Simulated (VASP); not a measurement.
Write the native input for VASP 6.6.1 that does the following.

* Task: single point
* Functional: PBE
* Potentials or basis: VASP PAW PBE potentials, release 64 (Ba_sv, Sb, F)
* Cutoff: 600 eV
* k mesh: 3 × 3 × 3
* Occupations: gaussian, width 0.1 eV
* Spin: no spin polarisation
* Dipole correction: no
* Further INCAR settings: ALGO = Normal; EDIFF = 1e-06; NBANDS = 24

The structure of BaSb3F lies in POSCAR:

```
BaSb3F
1.0
    3.7568433500     -3.7638865300      0.0000000000
    3.7568433500      3.7638865300      0.0000000000
   -0.0127796300      0.0000000000      5.3170989200
Ba Sb F
1 3 1
Direct
    0.4999019200      0.4999019200      0.4872822200
    0.4958711900      0.0000166300      0.4827730100
    0.5069455500      0.5069455500      0.9868786300
    0.0000166300      0.4958711900      0.4827730100
    0.9979847100      0.9979847100      0.9959221500
```

The cell was generated, and may not be a known phase.

The input as run:

INCAR

```
PREC     = Accurate       # precision mode
ENCUT    = 600            # plane-wave cutoff, eV
EDIFF    = 1E-6           # SCF threshold, eV
ISMEAR   = 0              # smearing method
SIGMA    = 0.1            # smearing width, eV
LREAL    = F              # projectors in reciprocal space
LASPH    = T              # aspherical terms in the spheres
NELM     = 120            # most SCF steps
ALGO     = Normal         # electronic algorithm
ISIF     = 2              # what is computed and relaxed
LWAVE    = F              # write WAVECAR
LCHARG   = F              # write CHGCAR
GGA      = PE             # functional
NBANDS   = 24             # bands
GGA_COMPAT= F
```

KPOINTS

```
regular mesh
0
Gamma
  3 3 3
```

Potentials or basis: VASP PAW PBE potentials, release 64 (Ba_sv, Sb, F).

Command:

```console
$ cat potpaw_PBE.64/Ba_sv/POTCAR potpaw_PBE.64/Sb/POTCAR potpaw_PBE.64/F/POTCAR > POTCAR
$ mpirun -np 1 vasp_std > vasp.out
```

It gave:

The pressure is 21.6 GPa, the largest force is 0.252 eV/Å and the band gap on the k mesh is zero (bands 16 and 17 overlap by 0.79 eV).

Caveat: the k points lie up to 0.39 Å⁻¹ apart, too coarse for converged energies and pressures of a metal; spin-orbit coupling is left out, which moves the levels of the heavy elements.

Wall time 73 s on 1 thread of Intel Xeon 8481C (shared host), peak memory 0.28 GiB.
